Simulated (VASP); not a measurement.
# WSe2 in VASP: settings compared

WSe2 is run at these levels: PBE+D4, PBE+D3(BJ), PBE; tasks: single point.

Program: VASP 6.6.1. These are calculated values, not measurements. Logs are shortened: lines on timing, memory, paths and dates and some standing lists are left out, and cuts for length are marked.

### Step 1. The cell of the first run

The cell holds a slab with vacuum, 6 atoms: a = 3.279 Å, b = 3.279 Å, c = 44.816 Å, α = 90.00°, β = 90.00°, γ = 120.00°.

### Step 2. Single point, PBE+D4

The input, INCAR:

```
SYSTEM = WSe2
ALGO = Normal
DIPOL = 0.5 0.5 0.312
EDIFF = 1E-6
ENCUT = 400
GGA = PE
GGA_COMPAT = .FALSE.
IDIPOL = 3
ISIF = 2
ISMEAR = -1
IVDW = 13
LASPH = .TRUE.
LCHARG = .FALSE.
LDIPOL = .TRUE.
LREAL = .FALSE.
LWAVE = .FALSE.
NBANDS = 35
NELM = 120
NELMDL = -8
PREC = Accurate
SIGMA = 0.02
```

The input, KPOINTS:

```
k-points
0
G
  12 12 1
  0 0 0
```

The input, POSCAR:

```
WSe2
1.0
    3.2791164865      0.0000000000      0.0000000000
   -1.6395582432      2.8397981793      0.0000000000
    0.0000000000      0.0000000000     44.8155508752
W Se
2 4
Direct
    0.3333333333      0.6666666667      0.2338869188
    0.3333333333      0.6666666667      0.3908962079
    0.6666666667      0.3333333333      0.2715030505
    0.6666666667      0.3333333333      0.1962618753
    0.6666666667      0.3333333333      0.4285212514
    0.6666666667      0.3333333333      0.3532800762
```

Potentials or basis: VASP PAW PBE potentials, release 64 (W_sv, Se).

Command:

```console
> cat potpaw_PBE.64/W_sv/POTCAR potpaw_PBE.64/Se/POTCAR > POTCAR
> mpirun -np 1 vasp_std > vasp.out
```

OUTCAR:

```text
SYSTEM = WSe2
   EDIFF = 1E-6
   ENCUT = 400
   GGA = PE
   ISIF = 2
   ISMEAR = -1
   IVDW = 13
   LASPH = .TRUE.
   LREAL = .FALSE.
   NELM = 120
   NELMDL = -8
   PREC = Accurate

 ion  position               nearest neighbor table
   1  0.333  0.667  0.234-   3 2.53   3 2.53   3 2.53   4 2.54   4 2.54   4 2.54
   2  0.333  0.667  0.391-   6 2.53   6 2.53   6 2.53   5 2.54   5 2.54   5 2.54
   3  0.667  0.333  0.272-   1 2.53   1 2.53   1 2.53
   4  0.667  0.333  0.196-   1 2.54   1 2.54   1 2.54
   5  0.667  0.333  0.429-   2 2.54   2 2.54   2 2.54
   6  0.667  0.333  0.353-   2 2.53   2 2.53   2 2.53

  LATTYP: Found a hexagonal cell.
 ALAT       =     3.2791164865
 C/A-ratio  =    13.6669590909

  Lattice vectors:

 A1 = (   3.2791164865,   0.0000000000,   0.0000000000)
 A2 = (  -1.6395582432,   2.8397981793,   0.0000000000)
 A3 = (   0.0000000000,   0.0000000000,  44.8155508752)

Analysis of symmetry for initial positions (statically):
=====================================================================
 Subroutine PRICEL returns:
 Original cell was already a primitive cell.

 Routine SETGRP: Setting up the symmetry group for a
 hexagonal supercell.

 Subroutine GETGRP returns: Found 12 space group operations
 (whereof  6 operations were pure point group operations)
 out of a pool of 24 trial point group operations.

The static configuration has the point symmetry C_3v.
 The point group associated with its full space group is D_3h.

Analysis of symmetry for dynamics (positions and initial velocities):
=====================================================================
 Subroutine PRICEL returns:
 Original cell was already a primitive cell.

 Routine SETGRP: Setting up the symmetry group for a
 hexagonal supercell.

 Subroutine GETGRP returns: Found 12 space group operations
 (whereof  6 operations were pure point group operations)
 out of a pool of 24 trial point group operations.

The dynamic configuration has the point symmetry C_3v.
 The point group associated with its full space group is D_3h.

 Subroutine INISYM returns: Found 12 space group operations
 (whereof  6 operations are pure point group operations),
 and found     1 'primitive' translations

----------------------------------------------------------------------------------------

                                     Primitive cell

  volume of cell :     417.3237

  direct lattice vectors                    reciprocal lattice vectors
     3.279116486  0.000000000  0.000000000     0.304960194  0.176068850  0.000000000
    -1.639558243  2.839798179  0.000000000     0.000000000  0.352137700  0.000000000
     0.000000000  0.000000000 44.815550875     0.000000000  0.000000000  0.022313683

  length of vectors
     3.279116486  3.279116486 44.815550875     0.352137700  0.352137700  0.022313683

  position of ions in fractional coordinates (direct lattice)
     0.333333333  0.666666667  0.233886919
     0.333333333  0.666666667  0.390896208
     0.666666667  0.333333333  0.271503051
     0.666666667  0.333333333  0.196261875
     0.666666667  0.333333333  0.428521251
     0.666666667  0.333333333  0.353280076

  ion indices of the primitive-cell ions
   primitive index   ion index
                 1           1
                 2           2
                 3           3
                 4           4
                 5           5
                 6           6

----------------------------------------------------------------------------------------

 KPOINTS: k-points

Automatic generation of k-mesh.
 Grid dimensions read from file:
 generate k-points for:   12   12    1

 Generating k-lattice:

  Cartesian coordinates                     Fractional coordinates (reciprocal lattice)
     0.025413350  0.014672404  0.000000000     0.083333333  0.000000000  0.000000000
     0.000000000  0.029344808  0.000000000     0.000000000  0.083333333  0.000000000
     0.000000000  0.000000000  0.022313683     0.000000000  0.000000000  1.000000000

  Length of vectors
     0.029344808  0.029344808  0.022313683

  Shift w.r.t. Gamma in fractional coordinates (k-lattice)
     0.000000000  0.000000000  0.000000000

 Subroutine IBZKPT returns following result:
 ===========================================

 Found     19 irreducible k-points:

 Following reciprocal coordinates:
            Coordinates               Weight
  0.000000  0.000000  0.000000      1.000000
  0.083333  0.000000  0.000000      6.000000
  0.166667 -0.000000  0.000000      6.000000
  0.250000  0.000000  0.000000      6.000000
  0.333333 -0.000000  0.000000      6.000000
  0.416667  0.000000  0.000000      6.000000
[... 11 lines left out ...]
  0.333333  0.250000  0.000000     12.000000
  0.333333  0.333333  0.000000      2.000000
   k-points           NKPTS =     19   k-points in BZ     NKDIM =     19   number of bands    NBANDS=     35
   number of dos      NEDOS =    301   number of ions     NIONS =      6
   total plane-waves  NPLWV = 169344
   dimension x,y,z NGX =    24 NGY =   24 NGZ =  294
   dimension x,y,z NGXF=    48 NGYF=   48 NGZF=  588
   ions per type =               2   4
   NGX,Y,Z   is equivalent  to a cutoff of  12.17, 12.17, 10.91 a.u.
   NGXF,Y,Z  is equivalent  to a cutoff of  24.34, 24.34, 21.81 a.u.
 SYSTEM =  WSe2
   PREC   = accura    normal or accurate (medium, high low for compatibility)
   ISTART =      0    job   : 0-new  1-cont  2-samecut
   ICHARG =      2    charge: 1-file 2-atom 10-const
   ISPIN  =      1    spin polarized calculation?
   LNONCOLLINEAR =      F non collinear calculations
   LSORBIT =      F    spin-orbit coupling
   LASPH  =      T    aspherical Exc in radial PAW
   ENCUT  =  400.0 eV  29.40 Ry    5.42 a.u.   5.35  5.35 73.08*2*pi/ulx,y,z
   NELM   =    120;   NELMIN=  2; NELMDL= -8     # of ELM steps
   EDIFF  = 0.1E-05   stopping-criterion for ELM
   LREAL  =      F    real-space projection
   EDIFFG = 0.1E-04   stopping-criterion for IOM
   NSW    =      0    number of steps for IOM
   IBRION =     -1    ionic relax: 0-MD 1-quasi-New 2-CG
   NFREE  =      0    steps in history (QN), initial steepest desc. (CG)
   ISIF   =      2    stress and relaxation
   ISYM   =      2    0-nonsym 1-usesym 2-fastsym
   POTIM  = 0.5000    time-step for ionic-motion
   TEBEG  =    0.0;   TEEND  =   0.0 temperature during run
   PSTRESS=    0.0 pullay stress
   NELECT =      52.0000    total number of electrons
   NUPDOWN=      -1.0000    fix difference up-down
   EMIN   =  10.00;   EMAX   =-10.00  energy-range for DOS
   EFERMI =   0.00;   METHOD = LEGACY
   ISMEAR =    -1;   SIGMA  =   0.02  broadening in eV -4-tet -1-fermi 0-gaus
   EFERMI_NEDOS =   21; number of points for ismear=-14 and -15
   IALGO  =     38    algorithm
   IMIX   =      4    mixing-type and parameters
     AMIX     =   0.40;   BMIX     =  1.00
     AMIX_MAG =   1.60;   BMIX_MAG =  1.00
  volume/ion in A,a.u.               =      69.55       469.37
  Fermi-wavevector in a.u.,A,eV,Ry     =   0.817683  1.545197  9.096928  0.668605
  Thomas-Fermi vector in A             =   1.928175
   LORBIT       =      0    0 simple, 1 ext, 2 COOP (PROOUT), +10 PAW based schemes
   GGA     = PE    functional components
   LHFCALC =     F    Hartree Fock is set to
   AEXX    =    0.0000 exact exchange contribution
   IVDW    =    13    specifies the selected vdW correction
   LEPSILON=     F    determine dielectric tensor
   LRPA    =     F    only Hartree local field effects (RPA)
 non-spin polarized calculation
  energy-cutoff  :      400.00
  volume of cell :      417.32
 maximum number of plane-waves:      7647
 NGX is ok and might be reduce to    24
   NGX = 11   NGY = 11   NGZ =147

 number of electron      51.9999995 magnetization

 dipolmoment           0.000000      0.000000     -0.000006 electrons x Angstroem

 Free energy of the ion-electron system (eV)
  ---------------------------------------------------
  ext. energy  EPLUGINS =         0.00000000
  ---------------------------------------------------
  free energy    TOTEN  =       -43.16878783 eV

  energy without entropy =      -43.16878783  energy(sigma->0) =      -43.16878783

 E-fermi :  -1.3878     XC(G=0):  -3.4246

 val. band max:       -1.8164260479   @ k =   0.3333   0.3333   0.0000
 cond. band min:      -0.3662263385   @ k =   0.1667   0.1667   0.0000
 fundamental gap:      1.4501997095
 Fermi energy:        -1.3877879592

 k-point     1 :       0.0000    0.0000    0.0000
  band No.  band energies     occupation
      1     -75.8730      2.00000
      2     -75.8730      2.00000
      3     -40.1233      2.00000
      4     -40.1233      2.00000
      5     -39.9819      2.00000
      6     -39.9819      2.00000
[... 27 lines left out ...]
     34       1.3504      0.00000
     35       2.5244      0.00000

 k-point     2 :       0.0833    0.0000    0.0000
  band No.  band energies     occupation
      1     -75.8723      2.00000
      2     -75.8722      2.00000
      3     -40.1203      2.00000
      4     -40.1202      2.00000
      5     -39.9982      2.00000
      6     -39.9982      2.00000
[... 27 lines left out ...]
     34       1.3723      0.00000
     35       2.8311      0.00000

 k-point     3 :       0.1667   -0.0000    0.0000
  band No.  band energies     occupation
      1     -75.8703      2.00000
      2     -75.8703      2.00000
      3     -40.1118      2.00000
      4     -40.1118      2.00000
      5     -40.0424      2.00000
      6     -40.0424      2.00000
[... 27 lines left out ...]
     34       1.7777      0.00000
     35       3.2709      0.00000

 k-point     4 :       0.2500    0.0000    0.0000
  band No.  band energies     occupation
      1     -75.8676      2.00000
      2     -75.8676      2.00000
      3     -40.1022      2.00000
      4     -40.1021      2.00000
      5     -40.1003      2.00000
      6     -40.1003      2.00000
[... 27 lines left out ...]
     34       2.1795      0.00000
     35       3.8053      0.00000

 k-point     5 :       0.3333   -0.0000    0.0000
  band No.  band energies     occupation
      1     -75.8649      2.00000
      2     -75.8649      2.00000
      3     -40.1613      2.00000
      4     -40.1613      2.00000
      5     -40.0887      2.00000
      6     -40.0887      2.00000
[... 448 lines left out ...]
 k-point    17 :       0.2500    0.2500    0.0000
  band No.  band energies     occupation
      1     -75.8622      2.00000
      2     -75.8622      2.00000
      3     -40.1759      2.00000
      4     -40.1759      2.00000
      5     -40.0834      2.00000
      6     -40.0834      2.00000
[... 27 lines left out ...]
     34       2.9672      0.00000
     35       3.9992      0.00000

 k-point    18 :       0.3333    0.2500    0.0000
  band No.  band energies     occupation
      1     -75.8612      2.00000
      2     -75.8612      2.00000
      3     -40.1788      2.00000
      4     -40.1788      2.00000
      5     -40.1074      2.00000
      6     -40.1073      2.00000
[... 27 lines left out ...]
     34       3.1642      0.00000
     35       3.3962      0.00000

 k-point    19 :       0.3333    0.3333    0.0000
  band No.  band energies     occupation
      1     -75.8609      2.00000
      2     -75.8608      2.00000
      3     -40.1600      2.00000
      4     -40.1599      2.00000
      5     -40.1362      2.00000
      6     -40.1362      2.00000
[... 27 lines left out ...]
     34       3.3821      0.00000
     35       3.4967      0.00000

------------------------ aborting loop because EDIFF is reached ----------------------------------------

 vacuum level on the upper side and lower side of the slab       (xc-potential included)        -0.137        -0.137

  DFT-D4 for vdW energy calculation

  Edisp (eV):   -2.49251

  FORCE on cell =-STRESS in cart. coord.  units (eV):
  Direction    XX          YY          ZZ          XY          YZ          ZX
  --------------------------------------------------------------------------------------
  -------------------------------------------------------------------------------------
  Total       0.21909     0.21909     0.26746     0.00000    -0.00000     0.00000
  in kB       0.84111     0.84111     1.02681     0.00000    -0.00000     0.00000
  external pressure =        0.90 kB  Pullay stress =        0.00 kB

 VOLUME and BASIS-vectors are now :
 -----------------------------------------------------------------------------
  energy-cutoff  :      400.00
  volume of cell :      417.32
      direct lattice vectors                 reciprocal lattice vectors
     3.279116486  0.000000000  0.000000000     0.304960194  0.176068850  0.000000000
    -1.639558243  2.839798179  0.000000000     0.000000000  0.352137700  0.000000000
     0.000000000  0.000000000 44.815550875     0.000000000  0.000000000  0.022313683

 POSITION                                       TOTAL-FORCE (eV/Angst)
 -----------------------------------------------------------------------------------
     -0.00000      1.89320     10.48177         0.000000      0.000000     -0.003855
     -0.00000      1.89320     17.51823        -0.000000      0.000000      0.003855
      1.63956      0.94660     12.16756         0.000000      0.000000      0.032848
      1.63956      0.94660      8.79558        -0.000000      0.000000     -0.042743
      1.63956      0.94660     19.20442        -0.000000     -0.000000      0.042743
      1.63956      0.94660     15.83244         0.000000      0.000000     -0.032848
 -----------------------------------------------------------------------------------
    total drift:                                0.000000     -0.000000     -0.000099

  FREE ENERGIE OF THE ION-ELECTRON SYSTEM (eV)
  ---------------------------------------------------
  free  energy   TOTEN  =       -45.6612982308 eV

  energy  without entropy=      -45.6612982308  energy(sigma->0) =      -45.66129823

 vacuum level on the upper side and lower side of the slab         3.111         3.111
```

It took 13 min on 1 thread of Intel Xeon 8259CL, shared host; peak memory 0.51 GiB.

Results:

| Property | Result |
| --- | --- |
| Free energy | -45.6613 eV |
| Largest force | 0.043 eV/Å |
| Band gap on the k mesh | 1.45 eV (least direct gap 1.67 eV) |
| Dispersion energy per atom | -0.415 eV |

Forces on the atoms (eV/Å):
```
W    0.000  0.000 -0.004
W    0.000  0.000  0.004
Se   0.000  0.000  0.033
Se   0.000  0.000 -0.043
Se   0.000  0.000  0.043
Se   0.000  0.000 -0.033
```

Levels at points of the mesh, in eV from the valence-band top:
```
           k point  band 23  band 24  band 25  band 26  band 27  band 28  band 29  band 30
(0.00, 0.00, 0.00)    -1.18    -1.18    -0.63    -0.16     2.95     2.95     3.00     3.00
(0.50, 0.00, 0.00)    -1.13    -0.94    -0.91    -0.86     2.47     2.48     2.68     2.85
```

Caveat: spin-orbit coupling is left out, which moves the levels of the heavy elements.

(Part 1 of 2 ends here.)
